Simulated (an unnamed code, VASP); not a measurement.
**Two plane-wave programs on Pd**

INCAR

```
SYSTEM = Pd
PREC = Accurate ; ENCUT = 500
EDIFF = 1E-7 ; ISMEAR = 0
SIGMA = 0.1 ; LREAL = .False.
LASPH = .True. ; NELM = 120
ALGO = Normal ; ISIF = 3
LWAVE = .False. ; LCHARG = .False.
GGA = PS ; IBRION = 2
NSW = 90 ; EDIFFG = -0.04
GGA_COMPAT = .False. ; NELMIN = 4
```

File KPOINTS:

```
Automatic mesh
0
Gamma
  6 6 6
  0 0 0
```

File POSCAR:

```
Pd
1.0
    1.4626119918      0.8444394272      7.0687119811
   -1.4626119918      0.8444394272      7.0687119811
    0.0000000000     -1.6888788544      7.0687119811
Pd
3
Direct
    0.0000000000      0.0000000000      0.0000000000
    0.2222200000      0.2222200000      0.2222200000
    0.7777800000      0.7777800000      0.7777800000
```

Input for the unnamed code:

```yaml
crystal:
  lattice:
    - [1.4626119918, 0.8444394272, 7.0687119811]
    - [-1.4626119918, 0.8444394272, 7.0687119811]
    - [0.0, -1.6888788544, 7.0687119811]
  atoms:
    - { symbol: Pd, position: [0.0, 0.0, 0.0] }
    - { symbol: Pd, position: [0.22222, 0.22222, 0.22222] }
    - { symbol: Pd, position: [0.77778, 0.77778, 0.77778] }
basis:
  ecutwfc: 420
kpoints:
  mp_grid: { grid: [6, 6, 6] }
hamiltonian:
  xc: pbesol
scf:
  occupations: { method: gaussian, width: 0.1 }
  lower_state_search: "off"
output:
  forces: true
  stress: true
  eigenvalues: true
relax:
  adjacent_minimum: "off"
  f_tol: 0.04
  max_steps: 70
  cell: { stress_tol: 0.4 }
```

Alike in both runs: task relaxation of cell and atoms; functional PBEsol; k mesh 6 × 6 × 6; occupations gaussian, width 0.1 eV; no spin polarisation.

|  | VASP | unnamed code |
| --- | --- | --- |
| version | VASP 6.6.1 | unnamed code |
| potentials or method | VASP PAW PBE potentials, release 64 (Pd), cutoff 500 eV | scalar-relativistic, plane waves, PAW |
| valence electrons in the cell | 30 | 54 |

|  | VASP | unnamed code | unnamed code less VASP |
| --- | --- | --- | --- |
| gap on the k mesh at the Fermi level, each at its own relaxed structure (eV) | none | none | - |
| relaxed volume (Å³/atom) | 14.51 | 14.54 | +0.032 |
| relaxed cell length with the largest relative difference (Å) | 6.971 | 6.976 | +0.0049 |

VASP's potentials were made for PBE, not for PBEsol. A gap of «none» marks a metal or a gap that the smearing closes. VASP's potentials hold 30 valence electrons a cell and the unnamed code's 54, so a difference there can come from the potentials and not from the codes.

The k mesh is coarse, so the values compare programs but aren't converged. Noted on VASP's run: the volume moved by over 15 %.
